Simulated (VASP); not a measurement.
# TiRu2: relaxation of cell and atoms with PBE

The system is TiRu2.

```
CELL_PARAMETERS angstrom
3.85181 0.00000 0.00000
0.00000 3.85181 0.00000
0.00000 0.00000 2.53741
ATOMIC_POSITIONS crystal
Ti 0.00000 0.00000 0.00000
Ru 0.00000 0.50000 0.50000
Ru 0.50000 0.00000 0.50000
```

The cell was generated, and may not be a known phase.

```
Program                : VASP 6.6.1
Task                   : relaxation of cell and atoms
Functional             : PBE
Potentials or basis    : VASP PAW PBE potentials, release 64 (Ti_sv, Ru_pv)
Cutoff                 : 500 eV
k mesh                 : 4 × 4 × 6
Occupations            : gaussian, width 0.1 eV
Spin                   : no spin polarisation
Dipole correction      : no
Further INCAR settings : ALGO = Normal; EDIFF = 1e-07; IBRION = 2; EDIFFG = -0.04; NSW = 90; ISIF = 3
```

* Relaxed volume: 16.51 Å³/atom
* Relaxed cell: a = 4.061 Å, b = 4.061 Å, c = 3.004 Å, α = 90.00°, β = 90.00°, γ = 90.00°
* Space group after relaxing (to 0.1 Å): P4/mmm (No. 123)
* Pressure after relaxing: 0.0 GPa
* Band gap on the k mesh: zero (bands 20 and 21 overlap by 1.91 eV)

Final structure:
```
CELL_PARAMETERS angstrom
4.06071 0.00000 0.00000
0.00000 4.06071 0.00000
0.00000 0.00000 3.00443
ATOMIC_POSITIONS crystal
Ti 0.00000 0.00000 0.00000
Ru 0.00000 0.50000 0.50000
Ru 0.50000 0.00000 0.50000
```

Levels at points of the mesh, in eV from the Fermi level:
| k point | band 18 | band 19 | band 20 | band 21 | band 22 | band 23 |
| --- | --- | --- | --- | --- | --- | --- |
| (0.00, 0.00, 0.00) | 0.00 | 0.28 | 0.28 | 1.77 | 2.81 | 2.92 |
| (0.50, 0.00, 0.00) | -1.15 | -0.78 | -0.54 | -0.49 | -0.05 | 1.84 |
| (0.50, 0.50, 0.00) | -0.96 | -0.85 | -0.85 | 0.06 | 0.78 | 1.30 |
| (0.00, 0.00, 0.50) | -0.73 | -0.07 | -0.07 | 0.36 | 0.57 | 1.37 |
| (0.50, 0.00, 0.50) | -1.40 | -1.23 | -0.09 | -0.06 | 1.86 | 1.97 |
| (0.50, 0.50, 0.50) | -0.19 | 1.40 | 1.40 | 2.42 | 3.11 | 3.15 |

Wall time 8 min on 1 thread of Intel(R) Xeon(R) Processor (Emerald Rapids) (shared host), peak memory 0.16 GiB.

Caveat: the k points lie up to 0.39 Å⁻¹ apart in the final cell, too coarse for converged energies and pressures of a metal; the volume moved by over 15 % at a fixed basis, so the end points are rough.
